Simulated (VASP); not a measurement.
Set up this calculation in VASP 6.6.1, as the native input.

```yaml
Task: single point
Functional: PBE
Potentials_or_basis: VASP PAW PBE potentials, release 64 (Rh_pv)
Cutoff: 520 eV
k_mesh: 22 × 22 × 12
Occupations: fermi-dirac, width 0.1 eV
Spin: no spin polarisation
Dipole_correction: no
Further_INCAR_settings: ALGO = Normal; EDIFF = 1e-06; NBANDS = 22
```

The structure of Rh lies in POSCAR:

```
Rh
1.0
    2.7612769577      0.0000000000      0.0000000000
   -1.3806384788      2.3913359923      0.0000000000
    0.0000000000      0.0000000000      4.4501519154
Rh
2
Direct
    0.3333333333      0.6666666667      0.2500000000
    0.6666666667      0.3333333333      0.7500000000
```

This isn't the form of Rh at room conditions, which is fcc.

One way to write it, as run:

INCAR

```
PREC     = Accurate       # precision mode
ENCUT    = 520            # plane-wave cutoff, eV
EDIFF    = 1E-6           # SCF threshold, eV
ISMEAR   = -1             # smearing method
SIGMA    = 0.1            # smearing width, eV
LREAL    = False          # projectors in reciprocal space
LASPH    = True           # aspherical terms in the spheres
NELM     = 100            # most SCF steps
ALGO     = Normal         # electronic algorithm
ISIF     = 2              # what is computed and relaxed
LWAVE    = False          # write WAVECAR
LCHARG   = False          # write CHGCAR
GGA      = PE             # functional
NBANDS   = 22             # bands
```

KPOINTS

```
regular mesh
0
Gamma
  22 22 12
```

Potentials or basis: VASP PAW PBE potentials, release 64 (Rh_pv).

Run with:

```bash
$ cat potpaw_PBE.64/Rh_pv/POTCAR > POTCAR
$ mpirun -np 1 vasp_std > vasp.out
```

Results of the run:

```json
{
  "Pressure": "-8.9 GPa",
  "Band gap on the k mesh": "zero (bands 15 and 16 overlap by 2.13 eV)"
}
```

Caveat: the cell stands under tension.

Wall time 4.5 min on 1 thread of Oxide Virtual Turin-like Processor, with other jobs on the host, peak memory 0.26 GiB.
